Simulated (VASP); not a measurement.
Write the native input for VASP 6.6.1 that does the following.

- Task: single point
- Functional: PBEsol
- Potentials or basis: VASP PAW PBE potentials, release 64 (Ta_pv, Si)
- Cutoff: 520 eV
- k mesh: 10 × 10 × 10
- Occupations: methfessel-paxton, width 0.02 eV
- Spin: no spin polarisation
- Dipole correction: no
- Further INCAR settings: ALGO = Fast; EDIFF = 1e-06; NBANDS = 35

The structure of Ta2Si lies in POSCAR:

```
Ta2Si
1.0
   -3.0877629443      3.0877629443      2.5236412193
    3.0877629443     -3.0877629443      2.5236412193
    3.0877629443      3.0877629443     -2.5236412193
Ta Si
4 2
Direct
    0.6635932100      0.8364067900      0.5000000000
    0.8364067900      0.3364067900      0.1728135800
    0.3364067900      0.1635932100      0.5000000000
    0.1635932100      0.6635932100      0.8271864200
    0.2500000000      0.2500000000      0.0000000000
    0.7500000000      0.7500000000      0.0000000000
```

These files were run (other wordings do the same):

INCAR

```
SYSTEM = Ta2Si
ALGO = Fast
EDIFF = 1E-6
ENCUT = 520
GGA = PS
ISIF = 2
ISMEAR = 1
LASPH = .TRUE.
LCHARG = .FALSE.
LREAL = .FALSE.
LWAVE = .FALSE.
NBANDS = 35
NELM = 60
PREC = Accurate
SIGMA = 0.02
```

KPOINTS

```
k-points
0
G
  10 10 10
  0 0 0
```

Potentials or basis: VASP PAW PBE potentials, release 64 (Ta_pv, Si).

The run is started by

```bash
$ cat potpaw_PBE.64/Ta_pv/POTCAR potpaw_PBE.64/Si/POTCAR > POTCAR
$ mpirun -np 1 vasp_std > vasp.out
```

Results of the run:

```yaml
Pressure: -2.9 GPa
Largest_force: 0.057 eV/Å
Band_gap_on_the_k_mesh: zero (bands 26 and 27 overlap by 0.78 eV)
```

Caveat: the PAW data sets were made with another functional, which shifts forces and pressure a little; spin-orbit coupling is left out, which moves the levels of the heavy elements.

It took 7.1 min on 1 thread of Intel(R) Xeon(R) 6975P-C (Granite Rapids), with other jobs on the host, peak memory 0.42 GiB.
